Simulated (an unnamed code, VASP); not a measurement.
# FeRuC4N4: VASP beside the unnamed code

```
CELL_PARAMETERS angstrom
5.88435 0.00000 0.00000
0.00000 5.88435 0.00000
0.00000 0.00000 5.88435
ATOMIC_POSITIONS crystal
Fe 0.50000 0.50000 0.50000
Ru 0.00000 0.00000 0.00000
C 0.18603 0.18603 0.18603
C 0.18603 0.81397 0.81397
C 0.81397 0.18603 0.81397
C 0.81397 0.81397 0.18603
N 0.30082 0.30082 0.30082
N 0.30082 0.69918 0.69918
N 0.69918 0.30082 0.69918
N 0.69918 0.69918 0.30082
```

Alike in both runs: task single point; functional PBE; k mesh 4 × 4 × 4; occupations gaussian, width 0.1 eV; collinear spin.

```csv
,VASP,unnamed code
version,VASP 6.6.1,unnamed code
potentials or method,"VASP PAW PBE potentials, release 64 (Fe, Ru_pv, C, N)","scalar-relativistic, plane waves, PAW"
plane-wave cutoff (eV),520,420
valence electrons in the cell,58,68
```

|  | VASP | unnamed code | unnamed code less VASP |
| --- | --- | --- | --- |
| gap on the k mesh at the Fermi level (eV) | none | none | - |
| pressure (GPa) | 1.6 | 1.2 | -0.37 |
| rms of the force components (eV/Å) | 1.113 | 0.975 | -0.1384 |
| net moment per atom (μB) | 0.20 | 0.20 | 0.000 |
| size of the moment on the site where the two differ most (μB) | 0.71 | 0.44 | -0.267 |

Site moments also hang on the region over which each program counts them. Atom by atom the forces differ by 0.173 eV/Å (rms over components). A gap of «none» marks a metal or a gap that the smearing closes. The functional is the same, so the differences come from potentials, cutoffs and numerics. VASP's potentials hold 58 valence electrons a cell and the unnamed code's 68, so a difference there can come from the potentials and not from the codes. The unnamed code's warnings: seeded moment not kept.

Noted on VASP's run: the standard files for N, O and F lose accuracy on very short bonds.

How long it took:

- unnamed code: 41 s of wall time on 1 thread of an Arm Neoverse V2, started by `dft run input.yaml --threads 1 --pin off --max-ram 2560MiB --backend cpu --events-out ev --progress --plain --runs-dir out`.

Each time is that of a single run on a shared host, so it is rough. A run may also have computed things that aren't shown. The unnamed code was a development build. These times show the scale of the cost.
